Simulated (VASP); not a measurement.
# NaAl2O3 (Fmmm) in VASP: single point with PBE

Aim: the single point of NaAl2O3 with PBE.

Program: VASP 6.6.1. These are calculated values, not measurements. Logs are shortened: lines on timing, memory, paths and dates and some standing lists are left out, and cuts for length are marked.

## 1. The cell of the first run

The structure is orthorhombic, space group Fmmm (No. 69). Conventional cell: a = 5.938 Å, b = 7.354 Å, c = 10.209 Å, α = 90.00°, β = 90.00°, γ = 90.00°. Na (site symmetry mmm) has 8 O at 2.95 to 3.68 Å and 6 Al at 3.39 to 3.43 Å within 3.9 Å. Al (site symmetry mm2) has 3 O at 1.71 Å within 2.3 Å. Within 2.3 Å of O (site symmetry 2/m) lie 2 Al at 1.71 Å. O (site symmetry mmm) has 2 Al at 1.71 Å within 2.3 Å.

The cell was generated, and may not be a known phase.

## 2. Single point, PBE

Input file INCAR:

```
ALGO = Normal
EDIFF = 1E-6
ENCUT = 600
GGA = PE
GGA_COMPAT = F
ISIF = 2
ISMEAR = 0
LASPH = T
LCHARG = T
LELF = T
LREAL = F
LVHAR = T
LWAVE = F
NBANDS = 24
NELM = 120
PREC = Accurate
SIGMA = 0.2
```

Input file KPOINTS:

```
k-points
0
Gamma
  4 4 4
```

Input file POSCAR:

```
NaAl2O3
1.0
    0.0000000000      2.9691200527      5.1042910142
    3.6770054466      0.0000000000      5.1042910142
    3.6770054466      2.9691200527      0.0000000000
Na Al O
1 2 3
Direct
    0.5000000000      0.5000000000      0.5000000000
    0.8322948612      0.8322948612      0.1677051388
    0.1677051388      0.1677051388      0.8322948612
    0.0000000000      0.5000000000      0.5000000000
    0.5000000000      0.0000000000      0.0000000000
    0.0000000000      0.0000000000      0.0000000000
```

Potentials or basis: VASP PAW PBE potentials, release 64 (Na_pv, Al, O).

Launch:

```bash
cat potpaw_PBE.64/Na_pv/POTCAR potpaw_PBE.64/Al/POTCAR potpaw_PBE.64/O/POTCAR > POTCAR
mpirun -np 1 vasp_std > vasp.out
```

OUTCAR:

```text
EDIFF = 1E-6
   ENCUT = 600
   GGA = PE
   ISIF = 2
   ISMEAR = 0
   LASPH = T
   LREAL = F
   NELM = 120
   PREC = Accurate

 ion  position               nearest neighbor table
   1  0.500  0.500  0.500-
   2  0.832  0.832  0.168-   4 1.71   5 1.71   6 1.71
   3  0.168  0.168  0.832-   4 1.71   5 1.71   6 1.71
   4  0.000  0.500  0.500-   2 1.71   3 1.71
   5  0.500  0.000  0.000-   2 1.71   3 1.71
   6  0.000  0.000  0.000-   2 1.71   3 1.71

  LATTYP: Found a face centered orthorhombic cell.
 ALAT       =     5.9382401054
 B/A-ratio  =     1.2384158880
 C/A-ratio  =     1.7191258432

  Lattice vectors:

 A1 = (   3.6770054466,   0.0000000000,  -5.1042910142)
 A2 = (   0.0000000000,   2.9691200527,  -5.1042910142)
 A3 = (   3.6770054466,   2.9691200527,   0.0000000000)

Analysis of symmetry for initial positions (statically):
=====================================================================
 Subroutine PRICEL returns:
 Original cell was already a primitive cell.

 Routine SETGRP: Setting up the symmetry group for a
 face centered orthorhombic supercell.

 Subroutine GETGRP returns: Found  8 space group operations
 (whereof  8 operations were pure point group operations)
 out of a pool of  8 trial point group operations.

The static configuration has the point symmetry D_2h.

Analysis of symmetry for dynamics (positions and initial velocities):
=====================================================================
 Subroutine PRICEL returns:
 Original cell was already a primitive cell.

 Routine SETGRP: Setting up the symmetry group for a
 face centered orthorhombic supercell.

 Subroutine GETGRP returns: Found  8 space group operations
 (whereof  8 operations were pure point group operations)
 out of a pool of  8 trial point group operations.

The dynamic configuration has the point symmetry D_2h.

 Subroutine INISYM returns: Found  8 space group operations
 (whereof  8 operations are pure point group operations),
 and found     1 'primitive' translations

----------------------------------------------------------------------------------------

                                     Primitive cell

  volume of cell :     111.4519

  direct lattice vectors                    reciprocal lattice vectors
     0.000000000  2.969120053  5.104291014    -0.135980217  0.168400062  0.097956797
     3.677005447  0.000000000  5.104291014     0.135980217 -0.168400062  0.097956797
     3.677005447  2.969120053  0.000000000     0.135980217  0.168400062 -0.097956797

  length of vectors
     5.905036888  6.290799298  4.726102299     0.237581006  0.237581006  0.237581006

  position of ions in fractional coordinates (direct lattice)
     0.500000000  0.500000000  0.500000000
     0.832294861  0.832294861  0.167705139
     0.167705139  0.167705139  0.832294861
     0.000000000  0.500000000  0.500000000
     0.500000000  1.000000000  0.000000000
     0.000000000  0.000000000  0.000000000

  ion indices of the primitive-cell ions
   primitive index   ion index
                 1           1
                 2           2
                 3           3
                 4           4
                 5           5
                 6           6

----------------------------------------------------------------------------------------

 KPOINTS: k-points

Automatic generation of k-mesh.
 Grid dimensions read from file:
 generate k-points for:    4    4    4

 Generating k-lattice:

  Cartesian coordinates                     Fractional coordinates (reciprocal lattice)
    -0.033995054  0.042100015  0.024489199     0.250000000  0.000000000  0.000000000
     0.033995054 -0.042100015  0.024489199    -0.000000000  0.250000000 -0.000000000
     0.033995054  0.042100015 -0.024489199     0.000000000  0.000000000  0.250000000

  Length of vectors
     0.059395252  0.059395252  0.059395252

  Shift w.r.t. Gamma in fractional coordinates (k-lattice)
     0.000000000  0.000000000  0.000000000

 Subroutine IBZKPT returns following result:
 ===========================================

 Found     18 irreducible k-points:

 Following reciprocal coordinates:
            Coordinates               Weight
  0.000000  0.000000  0.000000      1.000000
  0.250000  0.000000  0.000000      8.000000
  0.500000  0.000000  0.000000      4.000000
  0.250000  0.250000  0.000000      2.000000
  0.500000  0.250000  0.000000      8.000000
 -0.250000  0.250000 -0.000000      4.000000
[... 10 lines left out ...]
 -0.250000  0.250000  0.500000      2.000000
  0.000000  0.500000  0.500000      1.000000
   k-points           NKPTS =     18   k-points in BZ     NKDIM =     18   number of bands    NBANDS=     24
   number of dos      NEDOS =    301   number of ions     NIONS =      6
   total plane-waves  NPLWV =  96000
   dimension x,y,z NGX =    48 NGY =   50 NGZ =   40
   dimension x,y,z NGXF=    96 NGYF=  100 NGZF=   80
   ions per type =               1   2   3
   NGX,Y,Z   is equivalent  to a cutoff of  13.51, 13.21, 14.07 a.u.
   NGXF,Y,Z  is equivalent  to a cutoff of  27.03, 26.43, 28.14 a.u.
 SYSTEM =  unknown system
   PREC   = accura    normal or accurate (medium, high low for compatibility)
   ISTART =      0    job   : 0-new  1-cont  2-samecut
   ICHARG =      2    charge: 1-file 2-atom 10-const
   ISPIN  =      1    spin polarized calculation?
   LNONCOLLINEAR =      F non collinear calculations
   LSORBIT =      F    spin-orbit coupling
   LASPH  =      T    aspherical Exc in radial PAW
   ENCUT  =  600.0 eV  44.10 Ry    6.64 a.u.  11.79 12.56  9.44*2*pi/ulx,y,z
   NELM   =    120;   NELMIN=  2; NELMDL= -5     # of ELM steps
   EDIFF  = 0.1E-05   stopping-criterion for ELM
   LREAL  =      F    real-space projection
   EDIFFG = 0.1E-04   stopping-criterion for IOM
   NSW    =      0    number of steps for IOM
   IBRION =     -1    ionic relax: 0-MD 1-quasi-New 2-CG
   NFREE  =      0    steps in history (QN), initial steepest desc. (CG)
   ISIF   =      2    stress and relaxation
   ISYM   =      2    0-nonsym 1-usesym 2-fastsym
   POTIM  = 0.5000    time-step for ionic-motion
   TEBEG  =    0.0;   TEEND  =   0.0 temperature during run
   PSTRESS=    0.0 pullay stress
   NELECT =      31.0000    total number of electrons
   NUPDOWN=      -1.0000    fix difference up-down
   EMIN   =  10.00;   EMAX   =-10.00  energy-range for DOS
   EFERMI =   0.00;   METHOD = LEGACY
   ISMEAR =     0;   SIGMA  =   0.20  broadening in eV -4-tet -1-fermi 0-gaus
   EFERMI_NEDOS =   21; number of points for ismear=-14 and -15
   IALGO  =     38    algorithm
   IMIX   =      4    mixing-type and parameters
     AMIX     =   0.40;   BMIX     =  1.00
     AMIX_MAG =   1.60;   BMIX_MAG =  1.00
  volume/ion in A,a.u.               =      18.58       125.35
  Fermi-wavevector in a.u.,A,eV,Ry     =   1.068644  2.019444 15.537843  1.141999
  Thomas-Fermi vector in A             =   2.204298
   LORBIT       =      0    0 simple, 1 ext, 2 COOP (PROOUT), +10 PAW based schemes
   GGA     = PE    functional components
   LHFCALC =     F    Hartree Fock is set to
   AEXX    =    0.0000 exact exchange contribution
   IVDW    =     0    specifies the selected vdW correction
   LEPSILON=     F    determine dielectric tensor
   LRPA    =     F    only Hartree local field effects (RPA)
 non-spin polarized calculation
 Gauss-broadening in eV      SIGMA  =   0.20
  energy-cutoff  :      600.00
  volume of cell :      111.45
 maximum number of plane-waves:      3737
   NGX = 23   NGY = 25   NGZ = 19

 number of electron      30.9999992 magnetization

 Free energy of the ion-electron system (eV)
  ---------------------------------------------------
  ext. energy  EPLUGINS =         0.00000000
  ---------------------------------------------------
  free energy    TOTEN  =       -36.16417335 eV

  energy without entropy =      -36.15773363  energy(sigma->0) =      -36.16095349

 E-fermi :   3.5858     XC(G=0):  -7.9307

 val. band max:        3.3732516366   @ k =   0.5000   0.2500   0.2500
 cond. band min:       3.7731794524   @ k =   0.5000   0.5000   0.0000
 fundamental gap:      0.3999278158
 Fermi energy:         3.5858060191

 k-point     1 :       0.0000    0.0000    0.0000
  band No.  band energies     occupation
      1     -22.3252      2.00000
      2     -22.2930      2.00000
      3     -22.2918      2.00000
      4     -17.4673      2.00000
      5     -16.7508      2.00000
      6     -16.6703      2.00000
[... 16 lines left out ...]
     23       9.7520      0.00000
     24      10.9053      0.00000

 k-point     2 :       0.2500    0.0000    0.0000
  band No.  band energies     occupation
      1     -22.3255      2.00000
      2     -22.2938      2.00000
      3     -22.2921      2.00000
      4     -17.3750      2.00000
      5     -16.8045      2.00000
      6     -16.7184      2.00000
[... 16 lines left out ...]
     23       9.6307      0.00000
     24      10.3102      0.00000

 k-point     3 :       0.5000    0.0000    0.0000
  band No.  band energies     occupation
      1     -22.3259      2.00000
      2     -22.2947      2.00000
      3     -22.2923      2.00000
      4     -17.2282      2.00000
      5     -16.9503      2.00000
      6     -16.7288      2.00000
[... 16 lines left out ...]
     23      10.0898      0.00000
     24      10.5756      0.00000
[... 352 lines left out ...]
 k-point    17 :      -0.2500    0.2500    0.5000
  band No.  band energies     occupation
      1     -22.3265      2.00000
      2     -22.2940      2.00000
      3     -22.2924      2.00000
      4     -17.3211      2.00000
      5     -16.8371      2.00000
      6     -16.7176      2.00000
[... 16 lines left out ...]
     23       9.3808      0.00000
     24       9.4995      0.00000

 k-point    18 :       0.0000    0.5000    0.5000
  band No.  band energies     occupation
      1     -22.3265      2.00000
      2     -22.2938      2.00000
      3     -22.2916      2.00000
      4     -17.4095      2.00000
      5     -16.7324      2.00000
      6     -16.7171      2.00000
[... 16 lines left out ...]
     23       9.4726      0.00000
     24       9.5976      0.00000

------------------------ aborting loop because EDIFF is reached ----------------------------------------

  FORCE on cell =-STRESS in cart. coord.  units (eV):
  Direction    XX          YY          ZZ          XY          YZ          ZX
  --------------------------------------------------------------------------------------
  -------------------------------------------------------------------------------------
  Total        0.1545569     -0.0495248     -0.0528015      0.0000000      0.0000000      0.0000000
  in kB        2.2218336     -0.7119438     -0.7590481      0.0000000      0.0000000      0.0000000
  external PRESSURE =       0.2502805 kB  Pullay stress =       0.0000000 kB

 VOLUME and BASIS-vectors are now :
 -----------------------------------------------------------------------------
  energy-cutoff  :      600.00
  volume of cell :      111.45
      direct lattice vectors                 reciprocal lattice vectors
     0.000000000  2.969120053  5.104291014    -0.135980217  0.168400062  0.097956797
     3.677005447  0.000000000  5.104291014     0.135980217 -0.168400062  0.097956797
     3.677005447  2.969120053  0.000000000     0.135980217  0.168400062 -0.097956797

 POSITION                                       TOTAL-FORCE (eV/Angst)
 -----------------------------------------------------------------------------------
      3.67701      2.96912      5.10429        -0.000000     -0.000000      0.000000
      3.67701      2.96912      8.49655        -0.000000     -0.000000      0.005734
      3.67701      2.96912      1.71203        -0.000000     -0.000000     -0.005734
      3.67701      1.48456      2.55215         0.000000     -0.000000     -0.000000
      0.00000      1.48456      2.55215         0.000000      0.000000     -0.000000
      0.00000      0.00000      0.00000        -0.000000     -0.000000      0.000000
 -----------------------------------------------------------------------------------
    total drift:                                0.000000      0.000000     -0.000000

  FREE ENERGIE OF THE ION-ELECTRON SYSTEM (eV)
  ---------------------------------------------------
  free  energy   TOTEN  =       -36.1641733459 eV

  energy  without entropy=      -36.1577336266  energy(sigma->0) =      -36.16095349
```

It took 2 min on 1 thread of Intel Xeon 8481C, shared host; peak memory 0.3 GiB.

What came out:

| Property | Result |
| --- | --- |
| Free energy | -36.1642 eV |
| Pressure | 0.0 GPa |
| Largest force | 0.006 eV/Å |
| Band gap on the k mesh | zero (an odd number of electrons rules out a gap without spin polarisation) |

Forces on the atoms (eV/Å):
```
Na   0.000  0.000  0.000
Al   0.000  0.000  0.006
Al   0.000  0.000 -0.006
O    0.000  0.000  0.000
O    0.000  0.000  0.000
O    0.000  0.000  0.000
```

Levels at points of the mesh, in eV from the Fermi level:
```
           k point  band 13  band 14  band 15  band 16  band 17  band 18
(0.00, 0.00, 0.00)    -5.29    -4.91    -4.16    -2.15     0.92     2.77
(0.50, 0.00, 0.00)    -5.42    -5.07    -4.74     0.29     0.94     2.22
(0.50, 0.50, 0.00)    -5.31    -5.25    -4.71    -0.53     0.19     1.34
(0.50, 0.00, 0.50)    -5.59    -4.77    -4.67     1.65     1.78     2.06
(0.00, 0.50, 0.50)    -5.18    -4.67    -4.18     1.56     1.70     2.00
```

Caveat: the k points lie up to 0.37 Å⁻¹ apart, too coarse for converged energies and pressures of a metal; an odd number of electrons without spin polarisation forces a metal; a magnetic or distorted state may lie lower.

The gap in the log of VASP goes by the Fermi energy; the results here count the filled bands.